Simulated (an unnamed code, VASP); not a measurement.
AlP in VASP and in the unnamed code

```xyz
2
Lattice="0.0000 2.7255 2.7255 2.7255 0.0000 2.7255 2.7255 2.7255 0.0000" Properties=species:S:1:pos:R:3 pbc="T T T"
P     1.3627    1.3627    1.3627
Al    0.0000    0.0000    0.0000
```

Alike in both runs: task single point; functional LDA; k mesh 8 × 8 × 8; occupations gaussian, width 0.02 eV; no spin polarisation.

```csv
,VASP,unnamed code
version,VASP 6.6.1,unnamed code
potentials or method,"VASP PAW LDA potentials, release 64 (P, Al), cutoff 500 eV","all-electron LAPW, scalar-relativistic"
```

The unnamed code gave:

```
gap on the k mesh at the Fermi level (eV) : 1.44
least direct gap on the mesh (eV)         : 3.14
pressure (GPa)                            : -0.9
```

Problem. Which values does VASP return?

Solution. gap on the k mesh at the Fermi level (eV): 1.43; least direct gap on the mesh (eV): 3.16; pressure (GPa): -0.8.

LDA's correlation is that of Perdew and Zunger in VASP and of Perdew and Wang (1992) in the unnamed code. The unnamed code ran all-electron here, and VASP with PAW potentials.

Run times:

- unnamed code: 6.6 s of wall time on 1 thread of an Intel Xeon at 2.7 GHz, started by `dft run input.yaml --threads 1 --pin off --max-ram 3072MiB --backend cpu --events-out ev --progress --plain --runs-dir out`.

Each time is that of a single run on a host shared with other jobs, which can slow it. A run may also have computed things that aren't shown. The unnamed code was a development build. These times show the scale of the cost.
